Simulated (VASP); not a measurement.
Set up this calculation in VASP 6.6.1, as the native input.

| Quantity | Value |
| --- | --- |
| Task | relaxation of cell and atoms |
| Functional | PBE |
| Potentials or basis | VASP PAW PBE potentials, release 64 (La, Ta_pv) |
| Cutoff | 600 eV |
| k mesh | 4 × 4 × 6 |
| Occupations | gaussian, width 0.2 eV |
| Spin | no spin polarisation |
| Dipole correction | no |
| Further INCAR settings | ALGO = Normal; EDIFF = 1e-06; IBRION = 2; EDIFFG = -0.08; NSW = 36; ISIF = 3 |

The structure of La2Ta lies in POSCAR:

```
La2Ta
1.0
    5.4064950400      0.0000000000      0.0000000000
   -2.7032475200      4.6821620500      0.0000000000
    0.0000000000      0.0000000000      3.3076269800
La Ta
2 1
Direct
    0.0000000000      0.0000000000      0.5000000000
    0.3333333300      0.6666666700      0.0000000000
    0.6666666700      0.3333333300      0.5000000000
```

The cell was generated, and may not be a known phase.

The input as run:

INCAR

```
SYSTEM = La2Ta
PREC = Accurate ; ENCUT = 600
EDIFF = 1E-6 ; ISMEAR = 0
SIGMA = 0.2 ; LREAL = .False.
LASPH = .True. ; NELM = 60
ALGO = Normal ; ISIF = 3
LWAVE = .False. ; LCHARG = .False.
GGA = PE ; IBRION = 2
NSW = 36 ; EDIFFG = -0.08
```

KPOINTS

```
regular mesh
0
Gamma
  4 4 6
  0 0 0
```

Potentials or basis: VASP PAW PBE potentials, release 64 (La, Ta_pv).

Run with:

```console
$ cat potpaw_PBE.64/La/POTCAR potpaw_PBE.64/Ta_pv/POTCAR > POTCAR
$ mpirun -np 1 vasp_std > vasp.out
```

It gave:

```
Relaxed volume                        : 28.09 Å³/atom
Relaxed cell                          : a = 5.408 Å, b = 5.408 Å, c = 3.327 Å, α = 90.00°, β = 90.00°, γ = 120.00°
Space group after relaxing (to 0.1 Å) : P-6m2 (No. 187)
Energy gained by relaxing             : 0.5 meV/atom
Ionic steps                           : 2
Pressure after relaxing               : 0.0 GPa
Band gap on the k mesh                : zero (an odd number of electrons rules out a gap without spin polarisation)
```

Caveat: spin-orbit coupling is left out, which moves the levels of the heavy elements.

Wall time 50 s on 1 thread of Intel(R) Xeon(R) Platinum 8488C (Sapphire Rapids), with other jobs on the host, peak memory 0.27 GiB.
